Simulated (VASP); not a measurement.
# Fe in VASP: single point with PBE

Aim: the single point of Fe with PBE.

Everything below comes from runs of VASP 6.6.1. Logs are shortened: lines on timing, memory, paths and dates and some standing lists are left out, and cuts for length are marked.

## Step 1: The cell of the first run

The cell holds a slab with vacuum, 6 atoms: a = 2.831 Å, b = 2.831 Å, c = 23.078 Å, α = 90.00°, β = 90.00°, γ = 90.00°.

## Step 2: Single point, PBE, collinear spin, ferromagnetic start

The input, INCAR:

```
SYSTEM = Fe
ALGO = Normal ; DIPOL = 0.5 0.5 0.500
EDIFF = 1E-6 ; ENCUT = 520
GGA = PE ; IDIPOL = 3
ISIF = 2 ; ISMEAR = -1
ISPIN = 2 ; LASPH = .TRUE.
LCHARG = .FALSE. ; LDIPOL = .TRUE.
LMAXMIX = 4 ; LORBIT = 11
LREAL = .FALSE. ; LWAVE = .FALSE.
MAGMOM = 2.5 2.5 2.5 2.5 2.5 2.5 ; NBANDS = 37
NELM = 150 ; PREC = Accurate
SIGMA = 0.1
```

The input, KPOINTS:

```
k-points
0
G
  14 14 1
  0 0 0
```

The input, POSCAR:

```
Fe
1.0
    2.8313533229      0.0000000000      0.0000000000
    0.0000000000      2.8313533229      0.0000000000
    0.0000000000      0.0000000000     23.0784000000
Fe
6
Direct
    0.2500000000      0.2500000000      0.3453802723
    0.7500000000      0.7500000000      0.4060542699
    0.2500000000      0.2500000000      0.4689764266
    0.7500000000      0.7500000000      0.5310240839
    0.2500000000      0.2500000000      0.5939455687
    0.7500000000      0.7500000000      0.6546193786
```

Potentials or basis: VASP PAW PBE potentials, release 64 (Fe).

Command:

```bash
$ cat potpaw_PBE.64/Fe/POTCAR > POTCAR
$ mpirun -np 1 vasp_std > vasp.out
```

OUTCAR:

```text
SYSTEM = Fe
   EDIFF = 1E-6
   ENCUT = 520
   GGA = PE
   ISIF = 2
   ISMEAR = -1
   ISPIN = 2
   LASPH = .TRUE.
   LORBIT = 11
   LREAL = .FALSE.
   NELM = 150
   PREC = Accurate

 ion  position               nearest neighbor table
   1  0.250  0.250  0.345-   2 2.44   2 2.44   2 2.44   2 2.44   3 2.85
   2  0.750  0.750  0.406-   1 2.44   1 2.44   1 2.44   1 2.44   3 2.47   3 2.47   3 2.47   3 2.47
                             4 2.88
   3  0.250  0.250  0.469-   4 2.46   4 2.46   4 2.46   4 2.46   2 2.47   2 2.47   2 2.47   2 2.47
                             1 2.85   5 2.88
   4  0.750  0.750  0.531-   3 2.46   3 2.46   3 2.46   3 2.46   5 2.47   5 2.47   5 2.47   5 2.47
                             6 2.85   2 2.88
   5  0.250  0.250  0.594-   6 2.44   6 2.44   6 2.44   6 2.44   4 2.47   4 2.47   4 2.47   4 2.47
                             3 2.88
   6  0.750  0.750  0.655-   5 2.44   5 2.44   5 2.44   5 2.44   4 2.85

  LATTYP: Found a simple tetragonal cell.
 ALAT       =     2.8313533229
 C/A-ratio  =     8.1510137973

  Lattice vectors:

 A1 = (   2.8313533229,   0.0000000000,   0.0000000000)
 A2 = (   0.0000000000,   2.8313533229,   0.0000000000)
 A3 = (   0.0000000000,   0.0000000000,  23.0784000000)

Analysis of symmetry for initial positions (statically):
=====================================================================
 Subroutine PRICEL returns:
 Original cell was already a primitive cell.

 Routine SETGRP: Setting up the symmetry group for a
 simple tetragonal supercell.

 Subroutine GETGRP returns: Found 16 space group operations
 (whereof  4 operations were pure point group operations)
 out of a pool of 16 trial point group operations.

The static configuration has the point symmetry C_2h.
 The point group associated with its full space group is D_4h.

Analysis of symmetry for dynamics (positions and initial velocities):
=====================================================================
 Subroutine PRICEL returns:
 Original cell was already a primitive cell.

 Routine SETGRP: Setting up the symmetry group for a
 simple tetragonal supercell.

 Subroutine GETGRP returns: Found 16 space group operations
 (whereof  4 operations were pure point group operations)
 out of a pool of 16 trial point group operations.

The dynamic configuration has the point symmetry C_2h.
 The point group associated with its full space group is D_4h.

Analysis of structural, dynamic, and magnetic symmetry:
=====================================================================
 Subroutine PRICEL returns:
 Original cell was already a primitive cell.

 Routine SETGRP: Setting up the symmetry group for a
 simple tetragonal supercell.

 Subroutine GETGRP returns: Found 16 space group operations
 (whereof  4 operations were pure point group operations)
 out of a pool of 16 trial point group operations.

The overall configuration has the point symmetry C_2h.
 The point group associated with its full space group is D_4h.

 Subroutine INISYM returns: Found 16 space group operations
 (whereof  4 operations are pure point group operations),
 and found     1 'primitive' translations

----------------------------------------------------------------------------------------

                                     Primitive cell

  volume of cell :     185.0094

  direct lattice vectors                    reciprocal lattice vectors
     2.831353323  0.000000000  0.000000000     0.353187994  0.000000000  0.000000000
     0.000000000  2.831353323  0.000000000     0.000000000  0.353187994  0.000000000
     0.000000000  0.000000000 23.078400000     0.000000000  0.000000000  0.043330560

  length of vectors
     2.831353323  2.831353323 23.078400000     0.353187994  0.353187994  0.043330560

  position of ions in fractional coordinates (direct lattice)
     0.250000000  0.250000000  0.345380272
     0.750000000  0.750000000  0.406054270
     0.250000000  0.250000000  0.468976427
     0.750000000  0.750000000  0.531024084
     0.250000000  0.250000000  0.593945569
     0.750000000  0.750000000  0.654619379

  ion indices of the primitive-cell ions
   primitive index   ion index
                 1           1
                 2           2
                 3           3
                 4           4
[... 58 lines left out ...]
   total plane-waves  NPLWV = 103680
   dimension x,y,z NGX =    24 NGY =   24 NGZ =  180
   dimension x,y,z NGXF=    48 NGYF=   48 NGZF=  360
   ions per type =               6
   NGX,Y,Z   is equivalent  to a cutoff of  14.09, 14.09, 12.97 a.u.
   NGXF,Y,Z  is equivalent  to a cutoff of  28.18, 28.18, 25.93 a.u.
 SYSTEM =  Fe
   PREC   = accura    normal or accurate (medium, high low for compatibility)
   ISTART =      0    job   : 0-new  1-cont  2-samecut
   ICHARG =      2    charge: 1-file 2-atom 10-const
   ISPIN  =      2    spin polarized calculation?
   LNONCOLLINEAR =      F non collinear calculations
   LSORBIT =      F    spin-orbit coupling
   LASPH  =      T    aspherical Exc in radial PAW
   ENCUT  =  520.0 eV  38.22 Ry    6.18 a.u.   5.26  5.26 42.91*2*pi/ulx,y,z
   NELM   =    150;   NELMIN=  2; NELMDL= -5     # of ELM steps
   EDIFF  = 0.1E-05   stopping-criterion for ELM
   LREAL  =      F    real-space projection
   EDIFFG = 0.1E-04   stopping-criterion for IOM
   NSW    =      0    number of steps for IOM
   IBRION =     -1    ionic relax: 0-MD 1-quasi-New 2-CG
   NFREE  =      0    steps in history (QN), initial steepest desc. (CG)
   ISIF   =      2    stress and relaxation
   ISYM   =      2    0-nonsym 1-usesym 2-fastsym
   POTIM  = 0.5000    time-step for ionic-motion
   TEBEG  =    0.0;   TEEND  =   0.0 temperature during run
   PSTRESS=    0.0 pullay stress
   NELECT =      48.0000    total number of electrons
   NUPDOWN=      -1.0000    fix difference up-down
   EMIN   =  10.00;   EMAX   =-10.00  energy-range for DOS
   EFERMI =   0.00;   METHOD = LEGACY
   ISMEAR =    -1;   SIGMA  =   0.10  broadening in eV -4-tet -1-fermi 0-gaus
   EFERMI_NEDOS =   21; number of points for ismear=-14 and -15
   IALGO  =     38    algorithm
   IMIX   =      4    mixing-type and parameters
     AMIX     =   0.40;   BMIX     =  1.00
     AMIX_MAG =   1.60;   BMIX_MAG =  1.00
  volume/ion in A,a.u.               =      30.83       208.08
  Fermi-wavevector in a.u.,A,eV,Ry     =   1.044137  1.973132 14.833359  1.090221
  Thomas-Fermi vector in A             =   2.178876
   LORBIT       =     11    0 simple, 1 ext, 2 COOP (PROOUT), +10 PAW based schemes
   GGA     = PE    functional components
   LHFCALC =     F    Hartree Fock is set to
   AEXX    =    0.0000 exact exchange contribution
   IVDW    =     0    specifies the selected vdW correction
   LEPSILON=     F    determine dielectric tensor
   LRPA    =     F    only Hartree local field effects (RPA)
 spin polarized calculation
  energy-cutoff  :      520.00
  volume of cell :      185.01
 maximum number of plane-waves:      5027
 NGX is ok and might be reduce to    24
   NGX = 11   NGY = 11   NGZ = 85

 number of electron      48.0000025 magnetization      15.5178076

 dipolmoment           0.000000      0.000000     -0.000000 electrons x Angstroem

 Free energy of the ion-electron system (eV)
  ---------------------------------------------------
  ext. energy  EPLUGINS =         0.00000000
  ---------------------------------------------------
  free energy    TOTEN  =       -47.04332404 eV

  energy without entropy =      -46.81010188  energy(sigma->0) =      -46.92671296

 E-fermi :  -0.1504     XC(G=0):  -5.8149

 val. band max:       -0.1505626346   @ k =   0.0714   0.0000   0.0000
 cond. band min:      -0.1385311045   @ k =   0.3571   0.0714   0.0000
 fundamental gap:      0.0120315301
 Fermi energy:        -0.1503822801

 spin component 1

 k-point     1 :       0.0000    0.0000    0.0000
  band No.  band energies     occupation
      1      -8.1857      1.00000
      2      -7.1071      1.00000
      3      -5.5684      1.00000
      4      -4.8428      1.00000
      5      -4.8387      1.00000
      6      -4.5334      1.00000
[... 925 lines left out ...]
     35       3.2080      0.00000
     36       3.7085      0.00000

 [... further k-points ...]

 spin component 2

 k-point     1 :       0.0000    0.0000    0.0000
  band No.  band energies     occupation
      1      -7.9761      1.00000
      2      -6.8249      1.00000
      3      -5.1001      1.00000
      4      -3.4841      1.00000
      5      -2.9536      1.00000
      6      -2.8836      1.00000
[... 925 lines left out ...]
     35       4.6670      0.00000
     36       4.9394      0.00000

 [... further k-points ...]

 [bands above 36 left out]

------------------------ aborting loop because EDIFF is reached ----------------------------------------

 vacuum level on the upper side and lower side of the slab       (xc-potential included)         0.006         0.006

  FORCE on cell =-STRESS in cart. coord.  units (eV):
  Direction    XX          YY          ZZ          XY          YZ          ZX
  --------------------------------------------------------------------------------------
  -------------------------------------------------------------------------------------
  Total       -1.7933148     -1.7933148     -0.0198746     -0.0000000     -0.0000000      0.0000000
  in kB      -15.5300650    -15.5300650     -0.1721139     -0.0000000     -0.0000000      0.0000000
  external PRESSURE =     -10.4107479 kB  Pullay stress =       0.0000000 kB

 VOLUME and BASIS-vectors are now :
 -----------------------------------------------------------------------------
  energy-cutoff  :      520.00
  volume of cell :      185.01
      direct lattice vectors                 reciprocal lattice vectors
     2.831353323  0.000000000  0.000000000     0.353187994  0.000000000  0.000000000
     0.000000000  2.831353323  0.000000000     0.000000000  0.353187994  0.000000000
     0.000000000  0.000000000 23.078400000     0.000000000  0.000000000  0.043330560

 POSITION                                       TOTAL-FORCE (eV/Angst)
 -----------------------------------------------------------------------------------
      0.70784      0.70784      7.97082         0.000000     -0.000000      0.020640
      2.12351      2.12351      9.37108        -0.000000      0.000000     -0.026091
      0.70784      0.70784     10.82323        -0.000000     -0.000000     -0.014265
      2.12351      2.12351     12.25519         0.000000      0.000000      0.014265
      0.70784      0.70784     13.70731        -0.000000     -0.000000      0.026091
      2.12351      2.12351     15.10757         0.000000      0.000000     -0.020640
 -----------------------------------------------------------------------------------
    total drift:                                0.000000     -0.000000     -0.000500

  FREE ENERGIE OF THE ION-ELECTRON SYSTEM (eV)
  ---------------------------------------------------
  free  energy   TOTEN  =       -47.0433240421 eV

  energy  without entropy=      -46.8101018846  energy(sigma->0) =      -46.92671296

 vacuum level on the upper side and lower side of the slab         3.780         3.780

 total charge

# of ion       s       p       d       tot
------------------------------------------
    1        0.456   0.337   6.143   6.936
    2        0.481   0.520   6.259   7.260
    3        0.481   0.525   6.228   7.234
    4        0.481   0.525   6.228   7.234
    5        0.481   0.520   6.259   7.260
    6        0.456   0.337   6.143   6.936
--------------------------------------------------
tot          2.836   2.764  37.261  42.861

 magnetization (x)

# of ion       s       p       d       tot
------------------------------------------
    1        0.008  -0.002   2.927   2.933
    2       -0.017  -0.054   2.392   2.321
    3       -0.011  -0.056   2.439   2.371
    4       -0.011  -0.056   2.439   2.371
    5       -0.017  -0.054   2.392   2.321
    6        0.008  -0.002   2.927   2.933
--------------------------------------------------
tot         -0.042  -0.223  15.516  15.251
```

Run time: 15 min. Hardware: 1 thread of Intel Xeon Platinum 8488C (Sapphire Rapids), shared host; peak memory 0.58 GiB.

Results:

```
Free energy                                           : -47.0433 eV
Largest force                                         : 0.026 eV/Å
Net moment                                            : 15.52 μB per cell
Site moments                                          : Fe +2.93, +2.32, +2.37 (each value once) μB
Valence electrons inside the program's atomic spheres : Fe 6.94, 7.26, 7.23 (each value once)
```

Forces on the atoms (eV/Å):
```
Fe   0.000  0.000  0.021
Fe   0.000  0.000 -0.026
Fe   0.000  0.000 -0.014
Fe   0.000  0.000  0.014
Fe   0.000  0.000  0.026
Fe   0.000  0.000 -0.021
```
